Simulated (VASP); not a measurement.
Write the native input for VASP 6.6.1 that does the following.

```
Task                   : single point
Functional             : r2SCAN
Potentials or basis    : VASP PAW PBE potentials, release 64 (Ru_pv)
Cutoff                 : 520 eV
k mesh                 : 18 × 18 × 10
Occupations            : gaussian, width 0.1 eV
Spin                   : no spin polarisation
Dipole correction      : no
Further INCAR settings : ALGO = Normal; EDIFF = 1e-06; NBANDS = 21
```

Crystal: Ru.

```
Ru
1.0
     2.70235    0.00000    0.00000
    -1.35117    2.34030    0.00000
     0.00000    0.00000    4.26597
Ru
2
Direct
  0.33333 0.66667 0.25000
  0.66667 0.33333 0.75000
```

These files were run (other wordings do the same):

POSCAR

```
Ru
1.0
    2.7023482466      0.0000000000      0.0000000000
   -1.3511741233      2.3403022314      0.0000000000
    0.0000000000      0.0000000000      4.2659655344
Ru
2
Direct
    0.3333333333      0.6666666667      0.2500000000
    0.6666666667      0.3333333333      0.7500000000
```

INCAR.step1

```
SYSTEM = Ru
  PREC = Accurate
  ENCUT = 520
  ISMEAR = 0
  SIGMA = 0.1
  LREAL = .FALSE.
  LASPH = .TRUE.
  NELM = 80
  NBANDS = 21
  GGA = PE
  ALGO = Normal
  EDIFF = 1E-4
  LWAVE = .TRUE.
  LCHARG = .FALSE.
```

INCAR.step2

```
SYSTEM = Ru
  PREC = Accurate
  ENCUT = 520
  EDIFF = 1E-6
  ISMEAR = 0
  SIGMA = 0.1
  LREAL = .FALSE.
  LASPH = .TRUE.
  NELM = 80
  ALGO = Normal
  ISIF = 2
  LWAVE = .FALSE.
  LCHARG = .FALSE.
  METAGGA = R2SCAN
  LMIXTAU = .TRUE.
  NBANDS = 21
  ISTART = 1
```

KPOINTS

```
Automatic mesh
0
G
  18 18 10
  0 0 0
```

Potentials or basis: VASP PAW PBE potentials, release 64 (Ru_pv).

Launch:

```bash
$ cat potpaw_PBE.64/Ru_pv/POTCAR > POTCAR
$ cp INCAR.step1 INCAR
$ mpirun -np 1 vasp_std > vasp.out
$ cp INCAR.step2 INCAR
$ mpirun -np 1 vasp_std > vasp.out
```

Results of the run:

```
Pressure               : 1.5 GPa
Band gap on the k mesh : zero (bands 14 and 15 overlap by 3.29 eV)
```

Caveat: the PAW data sets were made with another functional, which shifts forces and pressure a little.

Wall time 13 min on 1 thread of AMD EPYC 7R13 (shared host), peak memory 0.19 GiB.
